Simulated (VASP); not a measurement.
# PaS (F-43m) in VASP: a series of runs, part 3 of 3

VASP 6.6.1. Earlier steps stand in the parts before.

## Step 5: Single point, PBE+U, collinear spin

INCAR reads:

```
PREC = Accurate ; ENCUT = 520
EDIFF = 1E-7 ; ISMEAR = 0
SIGMA = 0.05 ; LREAL = F
LASPH = T ; NELM = 150
ALGO = Normal ; ISIF = 2
LWAVE = F ; LCHARG = T
ISPIN = 2 ; MAGMOM = 2 0
LORBIT = 11 ; LMAXMIX = 6
LDAU = T ; LDAUTYPE = 2
LDAUL = 3 -1 ; LDAUU = 3 0
LDAUJ = 0 0 ; LDAUPRINT = 1
GGA = PE ; LELF = T
LVHAR = T ; NBANDS = 20
```

KPOINTS reads:

```
regular mesh
0
Gamma
  4 4 4
```

POSCAR reads:

```
PaS
1.0
    0.0000000000      3.1272486003      3.1272486003
    3.1272486003      0.0000000000      3.1272486003
    3.1272486003      3.1272486003      0.0000000000
Pa S
1 1
Direct
    0.0000000000      0.0000000000      0.0000000000
    0.2500000000      0.2500000000      0.2500000000
```

Potentials or basis: VASP PAW PBE potentials, release 64 (Pa, S).

The run is started by

```
$ cat potpaw_PBE.64/Pa/POTCAR potpaw_PBE.64/S/POTCAR > POTCAR
$ mpirun -np 1 vasp_std > vasp.out
```

OUTCAR:

```text
PREC = Accurate
   ENCUT = 520
   EDIFF = 1E-7
   ISMEAR = 0
   LREAL = F
   LASPH = T
   NELM = 150
   ISIF = 2
   ISPIN = 2
   LORBIT = 11
   GGA = PE

 ion  position               nearest neighbor table
   1  0.000  0.000  0.000-   2 2.71   2 2.71   2 2.71   2 2.71
   2  0.250  0.250  0.250-   1 2.71   1 2.71   1 2.71   1 2.71

  LATTYP: Found a face centered cubic cell.
 ALAT       =     6.2544972006

  Lattice vectors:

 A1 = (   0.0000000000,   3.1272486003,   3.1272486003)
 A2 = (   3.1272486003,   0.0000000000,   3.1272486003)
 A3 = (   3.1272486003,   3.1272486003,   0.0000000000)

Analysis of symmetry for initial positions (statically):
=====================================================================
 Subroutine PRICEL returns:
 Original cell was already a primitive cell.

 Routine SETGRP: Setting up the symmetry group for a
 face centered cubic supercell.

 Subroutine GETGRP returns: Found 24 space group operations
 (whereof 24 operations were pure point group operations)
 out of a pool of 48 trial point group operations.

The static configuration has the point symmetry T_d .

Analysis of symmetry for dynamics (positions and initial velocities):
=====================================================================
 Subroutine PRICEL returns:
 Original cell was already a primitive cell.

 Routine SETGRP: Setting up the symmetry group for a
 face centered cubic supercell.

 Subroutine GETGRP returns: Found 24 space group operations
 (whereof 24 operations were pure point group operations)
 out of a pool of 48 trial point group operations.

The dynamic configuration has the point symmetry T_d .

Analysis of structural, dynamic, and magnetic symmetry:
=====================================================================
 Subroutine PRICEL returns:
 Original cell was already a primitive cell.

 Routine SETGRP: Setting up the symmetry group for a
 face centered cubic supercell.

 Subroutine GETGRP returns: Found 24 space group operations
 (whereof 24 operations were pure point group operations)
 out of a pool of 48 trial point group operations.

The overall configuration has the point symmetry T_d .
[... 153 lines left out ...]
  o =  0.0195  v =  0.0000  0.0000  0.0000  0.0000  0.0000  0.0000  0.0000  0.0000  0.0000  0.0000 -0.0000 -0.7882 -0.0776 -0.6105      0.0000  0.0000  0.0000  0.0000  0.0000  0.0000  0.0000  0.0000  0.0000  0.0000  0.0000  0.0000  0.0000  0.0000
  o =  0.0242  v =  0.0000  0.0000  0.0000  0.0000  0.0000  0.0000  0.0000 -0.7906  0.0000 -0.6124 -0.0000  0.0000 -0.0000 -0.0000      0.0000  0.0000  0.0000  0.0000  0.0000  0.0000  0.0000  0.0000  0.0000  0.0000  0.0000  0.0000  0.0000  0.0000
  o =  0.0242  v =  0.0000  0.0000  0.0000  0.0000  0.0000  0.0000  0.0000  0.0000  0.0000  0.0000 -0.9968  0.0490  0.0000 -0.0633      0.0000  0.0000  0.0000  0.0000  0.0000  0.0000  0.0000  0.0000  0.0000  0.0000  0.0000  0.0000  0.0000  0.0000
  o =  0.0242  v =  0.0000  0.0000  0.0000  0.0000  0.0000  0.0000  0.0000  0.0000  0.0000 -0.0000 -0.0801 -0.6104 -0.0000  0.7880      0.0000  0.0000  0.0000  0.0000  0.0000  0.0000  0.0000  0.0000  0.0000  0.0000  0.0000  0.0000  0.0000  0.0000
  o =  0.0286  v = -0.0027 -0.0000  0.0035 -0.0000  0.0152  0.9998  0.0118  0.0000  0.0000  0.0000  0.0000  0.0000  0.0000  0.0000      0.0000  0.0000  0.0000  0.0000  0.0000  0.0000  0.0000  0.0000  0.0000  0.0000  0.0000  0.0000  0.0000  0.0000
  o =  0.0286  v =  0.6124  0.0000 -0.7906 -0.0000  0.0018  0.0044  0.0014  0.0000  0.0000  0.0000  0.0000  0.0000  0.0000  0.0000      0.0000  0.0000  0.0000  0.0000  0.0000  0.0000  0.0000  0.0000  0.0000  0.0000  0.0000  0.0000  0.0000  0.0000
  o =  0.0286  v = -0.0013  0.0000  0.0017  0.0000  0.7904 -0.0192  0.6123  0.0000  0.0000  0.0000  0.0000  0.0000  0.0000  0.0000      0.0000  0.0000  0.0000  0.0000  0.0000  0.0000  0.0000  0.0000  0.0000  0.0000  0.0000  0.0000  0.0000  0.0000
  o =  0.0289  v = -0.7905  0.0000 -0.6123 -0.0134 -0.0001 -0.0000  0.0001  0.0000  0.0000  0.0000  0.0000  0.0000  0.0000  0.0000      0.0000  0.0000  0.0000  0.0000  0.0000  0.0000  0.0000  0.0000  0.0000  0.0000  0.0000  0.0000  0.0000  0.0000
  o =  0.0289  v = -0.0106  0.0000 -0.0082  0.9993  0.0209  0.0000 -0.0270  0.0000  0.0000  0.0000  0.0000  0.0000  0.0000  0.0000      0.0000  0.0000  0.0000  0.0000  0.0000  0.0000  0.0000  0.0000  0.0000  0.0000  0.0000  0.0000  0.0000  0.0000
  o =  0.0289  v =  0.0003 -0.0000  0.0002 -0.0342  0.6120 -0.0000 -0.7901  0.0000  0.0000  0.0000  0.0000  0.0000  0.0000  0.0000      0.0000  0.0000  0.0000  0.0000  0.0000  0.0000  0.0000  0.0000  0.0000  0.0000  0.0000  0.0000  0.0000  0.0000
  o =  0.0991  v =  0.0000  0.0000  0.0000  0.0000  0.0000  0.0000  0.0000  0.0000  1.0000 -0.0000  0.0000  0.0000  0.0000  0.0000      0.0000  0.0000  0.0000  0.0000  0.0000  0.0000  0.0000  0.0000  0.0000  0.0000  0.0000  0.0000  0.0000  0.0000
  o =  0.8488  v = -0.0000 -1.0000 -0.0000  0.0000  0.0000 -0.0000  0.0000  0.0000  0.0000  0.0000  0.0000  0.0000  0.0000  0.0000      0.0000  0.0000  0.0000  0.0000  0.0000  0.0000  0.0000  0.0000  0.0000  0.0000  0.0000  0.0000  0.0000  0.0000

 number of electron      18.9999998 magnetization       0.8109531

 Free energy of the ion-electron system (eV)
  ---------------------------------------------------
  ext. energy  EPLUGINS =         0.00000000
  ---------------------------------------------------
  free energy    TOTEN  =       -13.63999257 eV

  energy without entropy =      -13.63643882  energy(sigma->0) =      -13.63821569

 E-fermi :   7.3761     XC(G=0):  -9.5122

 val. band max:        7.3757180745   @ k =   0.5000   0.0000   0.0000
 cond. band min:       7.4046931979   @ k =   0.5000   0.0000   0.0000
 fundamental gap:      0.0289751234
 Fermi energy:         7.3761038568

 spin component 1

 k-point     1 :       0.0000    0.0000    0.0000
  band No.  band energies     occupation
      1     -36.2773      1.00000
      2     -12.5394      1.00000
      3     -12.5394      1.00000
      4     -12.5393      1.00000
      5      -7.2488      1.00000
      6       1.8704      1.00000
[... 160 lines left out ...]
      6       1.7728      1.00000
[... 12 lines left out ...]
     19      10.7470      0.00000
     20      11.9004      0.00000
 Fermi energy:         7.3761038568

 spin component 2

 k-point     1 :       0.0000    0.0000    0.0000
  band No.  band energies     occupation
      1     -35.7974      1.00000
      2     -12.1958      1.00000
      3     -12.1957      1.00000
      4     -12.1957      1.00000
      5      -7.2356      1.00000
      6       1.9162      1.00000
[... 173 lines left out ...]
     19      11.0217      0.00000
     20      12.1107      0.00000

------------------------ aborting loop because EDIFF is reached ----------------------------------------

  FORCE on cell =-STRESS in cart. coord.  units (eV):
  Direction    XX          YY          ZZ          XY          YZ          ZX
  --------------------------------------------------------------------------------------
  -------------------------------------------------------------------------------------
  Total       -0.5687654     -0.5687654     -0.5687654     -0.0000000     -0.0000000      0.0000000
  in kB      -14.8979515    -14.8979515    -14.8979515     -0.0000000     -0.0000000      0.0000000
  external PRESSURE =     -14.8979515 kB  Pullay stress =       0.0000000 kB

 VOLUME and BASIS-vectors are now :
 -----------------------------------------------------------------------------
  energy-cutoff  :      520.00
  volume of cell :       61.17
      direct lattice vectors                 reciprocal lattice vectors
     0.000000000  3.127248600  3.127248600    -0.159884954  0.159884954  0.159884954
     3.127248600  0.000000000  3.127248600     0.159884954 -0.159884954  0.159884954
     3.127248600  3.127248600  0.000000000     0.159884954  0.159884954 -0.159884954

 POSITION                                       TOTAL-FORCE (eV/Angst)
 -----------------------------------------------------------------------------------
      0.00000      0.00000      0.00000         0.000000     -0.000000     -0.000000
      1.56362      1.56362      1.56362        -0.000000      0.000000      0.000000
 -----------------------------------------------------------------------------------
    total drift:                                0.000000      0.000000      0.000000

  FREE ENERGIE OF THE ION-ELECTRON SYSTEM (eV)
  ---------------------------------------------------
  free  energy   TOTEN  =       -13.6399925678 eV

  energy  without entropy=      -13.6364388208  energy(sigma->0) =      -13.63821569

 total charge

# of ion       s       p       d       f       tot
--------------------------------------------------
    1        2.131   5.880   1.189   1.242  10.443
    2        1.329   2.446   0.000   0.000   3.774
--------------------------------------------------
tot          3.460   8.325   1.189   1.242  14.217

 magnetization (x)

# of ion       s       p       d       f       tot
--------------------------------------------------
    1        0.011   0.009   0.065   0.788   0.873
    2       -0.009  -0.042   0.000   0.000  -0.051
--------------------------------------------------
tot          0.002  -0.034   0.065   0.788   0.822
```

Wall time 35 s (1 thread of Intel Xeon Platinum 8559C (Emerald Rapids), shared host); peak memory 0.25 GiB.

Results:

* Free energy: -13.6400 eV
* Pressure: -1.5 GPa
* Net moment: 0.81 μB per cell
* Site moments: Pa +0.87; S -0.05 μB
* Valence electrons inside the program's atomic spheres: Pa 10.44; S 3.77

Eigenvalues of the final occupation matrices:
```csv
site,spin,trace,eigenvalues
site 1 f,1,1.02,0.03 0.03 0.03 0.03 0.03 0.03 0.85
site 1 f,2,0.23,0.02 0.02 0.02 0.02 0.02 0.02 0.10
```

Caveat: the k points lie up to 0.43 Å⁻¹ apart; spin-orbit coupling is left out, which moves the levels of the heavy elements.

## Step 6: The runs side by side

| cell | k mesh | gap on the mesh (eV) | pressure (GPa) | moment (μB) |
| --- | --- | --- | --- | --- |
| a = 4.423 Å, angles 60.0°, 2 atoms, atomic positions A | 8 × 8 × 8 | none | -1.5 | 1.17 |
| a = 4.428 Å, angles 60.0°, 2 atoms, atomic positions A | 8 × 8 × 8 | none | -1.8 | 1.17 |
| a = 8.857 Å, angles 60.0°, 16 atoms, atomic positions B | 3 × 3 × 3 | none | -1.7 | 7.71 |
| a = 4.423 Å, angles 60.0°, 2 atoms, atomic positions A | 4 × 4 × 4 | none | -1.5 | 0.81 |

Alike in all rows: task single point; level PBE+U; potentials or basis VASP PAW PBE potentials, release 64 (Pa, S); spin collinear; Pa f U = 3.0 eV; cutoff (eV) 520; smearing gaussian 0.05 eV.

Caveats: some runs use coarse meshes; spin-orbit coupling is left out, which moves the levels of the heavy elements.

Absolute energies hang on the potentials; compare differences alone.

The gap in the log of VASP goes by the Fermi energy; the results here count the filled bands.